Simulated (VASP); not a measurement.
# HfN in VASP: single point with PBE

Aim: the single point of HfN with PBE.

Everything below comes from runs of VASP 6.6.1. Logs are shortened: lines on timing, memory, paths and dates and some standing lists are left out, and cuts for length are marked.

## 1. The cell of the first run

The cell holds a slab with vacuum, 16 atoms: a = 6.266 Å, b = 6.266 Å, c = 26.141 Å, α = 90.00°, β = 90.00°, γ = 120.00°.

## 2. Single point, PBE

File INCAR:

```
PREC = Accurate
ENCUT = 520
EDIFF = 1E-6
ISMEAR = 1
SIGMA = 0.1
LREAL = F
LASPH = T
NELM = 120
ALGO = Normal
ISIF = 2
LWAVE = F
LCHARG = F
LDIPOL = T
IDIPOL = 3
DIPOL = 0.5 0.5 0.682
GGA = PE
NBANDS = 74
GGA_COMPAT = F
NELMDL = -8
```

File KPOINTS:

```
regular mesh
0
Gamma
  6 6 1
```

File POSCAR:

```
HfN
1.0
    0.0000000292      6.2656420363      0.0000000000
   -5.4262051890     -3.1328209929      0.0000000000
    0.0000000000      0.0000000000     26.1405933032
Hf N
8 8
Direct
    0.0000000000      1.0000000000      0.6232623344
   -0.0159518291      0.5103431880      0.6017682700
    0.5262950171      1.0159518291      0.6017682700
    0.4896568120      0.4737049829      0.6017682700
    0.3409144613      0.1691748244      0.7184043325
    0.3333333333      0.6666666667      0.7149487913
    0.8308251756      0.1717396370      0.7184043325
    0.8282603630      0.6590855387      0.7184043325
    0.1709120069      0.3502428833      0.6521221734
    0.1793308764      0.8290879931      0.6521221734
    0.6666666667      0.3333333333      0.6553222850
    0.6497571167      0.8206691236      0.6521221734
    0.4975605641      0.5010279139      0.7506016150
    0.4989720861     -0.0034673498      0.7506016150
    0.0034673498      0.5024394359      0.7506016150
    0.0000000000      0.0000000000      0.7474837053
```

Potentials or basis: VASP PAW PBE potentials, release 64 (Hf_pv, N).

Command:

```console
cat potpaw_PBE.64/Hf_pv/POTCAR potpaw_PBE.64/N/POTCAR > POTCAR
mpirun -np 1 vasp_std > vasp.out
```

OUTCAR:

```text
PREC = Accurate
   ENCUT = 520
   EDIFF = 1E-6
   ISMEAR = 1
   LREAL = F
   LASPH = T
   NELM = 120
   ISIF = 2
   GGA = PE
   NELMDL = -8

 ion  position               nearest neighbor table
   1  0.000  0.000  0.623-   9 2.04  12 2.04  10 2.04   4 3.07   2 3.07   3 3.07   8 3.10   5 3.10
                             7 3.10   4 3.30   2 3.30   3 3.30
   2  0.984  0.510  0.602-  10 2.19  11 2.22   9 2.30   3 2.99   4 2.99   1 3.07   3 3.29   4 3.29
                             1 3.30   8 3.47   6 3.52   7 3.56
   3  0.526  0.016  0.602-  12 2.19  11 2.22  10 2.30   2 2.99   4 2.99   1 3.07   2 3.29   4 3.29
                             1 3.30   7 3.47   6 3.52   5 3.56
   4  0.490  0.474  0.602-   9 2.19  11 2.22  12 2.30   3 2.99   2 2.99   1 3.07   3 3.29   2 3.29
                             1 3.30   5 3.47   6 3.52   8 3.56
   5  0.341  0.169  0.718-  14 1.98  13 1.99  16 2.00  11 2.42  10 2.53   9 2.58   8 3.06   7 3.06
                             1 3.10   6 3.13   6 3.14   8 3.20   7 3.20   4 3.47   3 3.56
   6  0.333  0.667  0.715-  14 2.02  15 2.02  13 2.02  10 2.38   9 2.38  12 2.38   7 3.13   5 3.13
                             8 3.13   7 3.14   5 3.14   8 3.14   2 3.52   3 3.52   4 3.52
   7  0.831  0.172  0.718-  15 1.98  14 1.99  16 2.00  11 2.42   9 2.53  12 2.58   8 3.06   5 3.06
                             1 3.10   6 3.13   6 3.14   8 3.20   5 3.20   3 3.47   2 3.56
   8  0.828  0.659  0.718-  13 1.98  15 1.99  16 2.00  11 2.42  12 2.53  10 2.58   5 3.06   7 3.06
                             1 3.10   6 3.13   6 3.14   5 3.20   7 3.20   2 3.47   4 3.56
   9  0.171  0.350  0.652-   1 2.04   4 2.19   2 2.30   6 2.38   7 2.53   5 2.58
  10  0.179  0.829  0.652-   1 2.04   2 2.19   3 2.30   6 2.38   5 2.53   8 2.58
  11  0.667  0.333  0.655-   3 2.22   2 2.22   4 2.22   7 2.42   8 2.42   5 2.42
  12  0.650  0.821  0.652-   1 2.04   3 2.19   4 2.30   6 2.38   8 2.53   7 2.58
  13  0.498  0.501  0.751-   8 1.98   5 1.99   6 2.02
  14  0.499  0.997  0.751-   5 1.98   7 1.99   6 2.02
  15  0.003  0.502  0.751-   7 1.98   8 1.99   6 2.02
  16  0.000  0.000  0.747-   8 2.00   5 2.00   7 2.00

  LATTYP: Found a hexagonal cell.
 ALAT       =     6.2656420363
 C/A-ratio  =     4.1720534227

  Lattice vectors:

 A1 = (   0.0000000292,   6.2656420363,   0.0000000000)
 A2 = (  -5.4262051890,  -3.1328209929,   0.0000000000)
 A3 = (   0.0000000000,   0.0000000000,  26.1405933032)

Analysis of symmetry for initial positions (statically):
=====================================================================
 Subroutine PRICEL returns:
 Original cell was already a primitive cell.

 Routine SETGRP: Setting up the symmetry group for a
 hexagonal supercell.

 Subroutine GETGRP returns: Found  3 space group operations
 (whereof  3 operations were pure point group operations)
 out of a pool of 24 trial point group operations.

[... 144 lines left out ...]
     AMIX     =   0.40;   BMIX     =  1.00
     AMIX_MAG =   1.60;   BMIX_MAG =  1.00
  volume/ion in A,a.u.               =      55.55       374.85
  Fermi-wavevector in a.u.,A,eV,Ry     =   0.839865  1.587115  9.597186  0.705373
  Thomas-Fermi vector in A             =   1.954153
   LORBIT       =      0    0 simple, 1 ext, 2 COOP (PROOUT), +10 PAW based schemes
   GGA     = PE    functional components
   LHFCALC =     F    Hartree Fock is set to
   AEXX    =    0.0000 exact exchange contribution
   IVDW    =     0    specifies the selected vdW correction
   LEPSILON=     F    determine dielectric tensor
   LRPA    =     F    only Hartree local field effects (RPA)
 non-spin polarized calculation
 Methfessel and Paxton  Order N= 1 SIGMA  =   0.10
  energy-cutoff  :      520.00
  volume of cell :      888.75
 maximum number of plane-waves:     23952
 NGX is ok and might be reduce to    48
   NGX = 23   NGY = 23   NGZ = 97

 dipolmoment           0.000000      0.000000     -0.091516 electrons x Angstroem

 number of electron     120.0000002 magnetization

 dipolmoment           0.000000      0.000000      0.355139 electrons x Angstroem

 Free energy of the ion-electron system (eV)
  ---------------------------------------------------
  ext. energy  EPLUGINS =         0.00000000
  ---------------------------------------------------
  free energy    TOTEN  =      -158.93353377 eV

  energy without entropy =     -158.93216727  energy(sigma->0) =     -158.93307827

 E-fermi :  -2.8489     XC(G=0):  -3.4266

 val. band max:       -2.8985318843   @ k =   0.1667   0.1667   0.0000
 cond. band min:      -2.8377164450   @ k =   0.1667   0.0000   0.0000
 fundamental gap:      0.0608154393
 Fermi energy:        -2.8489414618

 k-point     1 :       0.0000    0.0000    0.0000
  band No.  band energies     occupation
      1     -34.4463      2.00000
      2     -34.2726      2.00000
      3     -34.2726      2.00000
      4     -34.1959      2.00000
      5     -34.1376      2.00000
      6     -34.1376      2.00000
[... 589 lines left out ...]
     71       0.2231      0.00000
     72       0.3699      0.00000
 [bands above 72 left out]

------------------------ aborting loop because EDIFF is reached ----------------------------------------

 vacuum level on the upper side and lower side of the slab       (xc-potential included)         0.829        -0.979

  FORCE on cell =-STRESS in cart. coord.  units (eV):
  Direction    XX          YY          ZZ          XY          YZ          ZX
  --------------------------------------------------------------------------------------
  -------------------------------------------------------------------------------------
  Total       26.5201161     26.5201161     -2.5024404      0.0000005      0.0000000     -0.0000000
  in kB       47.8089023     47.8089023     -4.5112520      0.0000009      0.0000000     -0.0000000
  external PRESSURE =      30.3688508 kB  Pullay stress =       0.0000000 kB

 VOLUME and BASIS-vectors are now :
 -----------------------------------------------------------------------------
  energy-cutoff  :      520.00
  volume of cell :      888.75
      direct lattice vectors                 reciprocal lattice vectors
     0.000000029  6.265642036  0.000000000    -0.092145428  0.159600564  0.000000000
    -5.426205189 -3.132820993  0.000000000    -0.184290857  0.000000001  0.000000000
     0.000000000  0.000000000 26.140593303     0.000000000  0.000000000  0.038254679

 POSITION                                       TOTAL-FORCE (eV/Angst)
 -----------------------------------------------------------------------------------
      0.00000      0.00000     16.29245        -0.000000      0.000000     -1.918029
     -2.76923      4.56688     15.73058         0.335106      0.921146      0.708551
     -0.08656      3.24760     15.73058         0.630183     -0.750783      0.708551
     -2.57042      1.58398     15.73058        -0.965288     -0.170363      0.708551
     -0.91798      1.60605     18.77952         0.004346      0.003187     -0.055758
     -3.61747      0.00000     18.68919        -0.000000      0.000000     -0.191008
[... 8 lines left out ...]
     -2.72634     -1.55233     19.62117        -0.022823      0.000975     -0.028411
      0.00000      0.00000     19.53967        -0.000000      0.000000     -0.062293
 -----------------------------------------------------------------------------------
    total drift:                               -0.000000     -0.000000     -0.000441

  FREE ENERGIE OF THE ION-ELECTRON SYSTEM (eV)
  ---------------------------------------------------
  free  energy   TOTEN  =      -158.9335337710 eV

  energy  without entropy=     -158.9321672668  energy(sigma->0) =     -158.93307827

 vacuum level on the upper side and lower side of the slab         3.535         1.669
```

stdout:

```text
POSCAR found type information on POSCAR HfN
 POSCAR found :  2 types and      16 ions
 scaLAPACK will be used
 LDA part: xc-table for (Slater+PW92), standard interpolation
 POSCAR, INCAR and KPOINTS ok, starting setup
 FFT: planning ... GRIDC
 FFT: planning ... GRID_SOFT
 FFT: planning ... GRID
 WAVECAR not read
 entering main loop
```

Wall time 36 min (1 thread of Oxide Virtual Turin-like, shared host); peak memory 1.1 GiB.

Results:

* Free energy: -158.9335 eV
* Largest force: 1.918 eV/Å
* Band gap on the k mesh: zero (bands 60 and 61 overlap by 0.35 eV)

Forces in eV/Å, atoms in the order of the input:
```
Hf   0.000  0.000 -1.918
Hf   0.335  0.921  0.709
Hf   0.630 -0.751  0.709
Hf  -0.965 -0.170  0.709
Hf   0.004  0.003 -0.056
Hf   0.000  0.000 -0.191
Hf  -0.005  0.002 -0.056
Hf   0.001 -0.005 -0.056
N    0.034  0.050  0.294
N    0.026 -0.055  0.294
N    0.000  0.000 -0.583
N   -0.061  0.005  0.294
N    0.011 -0.020 -0.028
N    0.012  0.019 -0.028
N   -0.023  0.001 -0.028
N    0.000  0.000 -0.062
```

Levels at points of the mesh, in eV from the Fermi level:
| k point | band 56 | band 57 | band 58 | band 59 | band 60 | band 61 | band 62 | band 63 | band 64 | band 65 |
| --- | --- | --- | --- | --- | --- | --- | --- | --- | --- | --- |
| (0.00, 0.00, 0.00) | -1.48 | -1.31 | 0.06 | 0.15 | 0.15 | 0.42 | 0.43 | 0.43 | 1.11 | 2.11 |
| (0.50, 0.00, 0.00) | -1.58 | -0.81 | -0.64 | -0.47 | -0.22 | 0.02 | 0.38 | 0.76 | 0.81 | 1.69 |

Caveat: spin-orbit coupling is left out, which moves the levels of the heavy elements.

The gap in the log of VASP goes by the Fermi energy; the results here count the filled bands.